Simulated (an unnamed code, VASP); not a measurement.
# One calculation of Ti3Al, two programs

File INCAR:

```
ALGO = Fast
EDIFF = 1E-6
EDIFFG = -0.002
ENCUT = 600
GGA = PS
IBRION = 2
ISIF = 3
ISMEAR = 0
LASPH = True
LCHARG = False
LREAL = False
LWAVE = False
NELM = 60
NSW = 100
PREC = Accurate
SIGMA = 0.1
```

File KPOINTS:

```
k-points
0
Gamma
  18 18 6
```

POSCAR

```
Ti3Al
1.0
    2.9275422200      0.0000000000      0.0000000000
   -1.4637711100      2.5353259400      0.0000000000
    0.0000000000      0.0000000000      9.2263620000
Ti Al
3 1
Direct
    0.6666666700      0.3333333300      0.0000000000
    0.3333333300      0.6666666700      0.7505940000
    0.3333333300      0.6666666700      0.2494060000
    0.6666666700      0.3333333300      0.5000000000
```

Input for the unnamed code:

```yaml
crystal:
  lattice:
    - [2.92754222, 0.0, 0.0]
    - [-1.46377111, 2.53532594, 0.0]
    - [0.0, 0.0, 9.226362]
  atoms:
    - { symbol: Ti, position: [0.66666667, 0.33333333, 0.0] }
    - { symbol: Ti, position: [0.33333333, 0.66666667, 0.750594] }
    - { symbol: Ti, position: [0.33333333, 0.66666667, 0.249406] }
    - { symbol: Al, position: [0.66666667, 0.33333333, 0.5] }
basis:
  ecutwfc: 420
kpoints:
  mp_grid: { grid: [18, 18, 6] }
hamiltonian:
  xc: pbesol
  pseudopotentials: { kind: paw, paw: { folder: soft_1 } }
scf:
  occupations: { method: gaussian, width: 0.1 }
output:
  forces: true
  stress: true
  eigenvalues: true
relax:
  adjacent_minimum: "off"
  f_tol: 0.002
  max_steps: 80
  cell: { stress_tol: 0.02 }
```

Alike in both runs: task relaxation of cell and atoms; functional PBEsol; k mesh 18 × 18 × 6; occupations gaussian, width 0.1 eV; no spin polarisation.

|  | VASP | unnamed code |
| --- | --- | --- |
| version | VASP 6.6.1 | unnamed code |
| potentials or method | VASP PAW PBE potentials, release 64 (Ti_sv, Al) | scalar-relativistic, plane waves, PAW |
| plane-wave cutoff (eV) | 600 | 420 |
| valence electrons in the cell | 39 | 39 |

```tsv
	VASP	unnamed code	unnamed code less VASP
gap on the k mesh at the Fermi level, each at its own relaxed structure (eV)	none	none	-
relaxed volume (Å³/atom)	16.57	16.59	+0.018
relaxed length of the cell vector where the two differ most in proportion (Å)	2.894	2.895	+0.0013
```

VASP's potentials were made for PBE, not for PBEsol, and the unnamed code warns of the same on its side. A gap of «none» marks a metal or a gap that the smearing closes.

How long it took:

- unnamed code: 55 s of wall time on 2 threads of an Intel Xeon Platinum 8259CL (Skylake/Cascade Lake), started by `dft run input.yaml --threads 2 --pin off --max-ram 5120MiB --backend cpu --events-out ev --progress --plain --runs-dir out`.

Each time is that of a single run on a host shared with other jobs, which can slow it. The unnamed code's time covers its whole relaxation, of 5 steps. The unnamed code was a development build. These times show the scale of the cost.
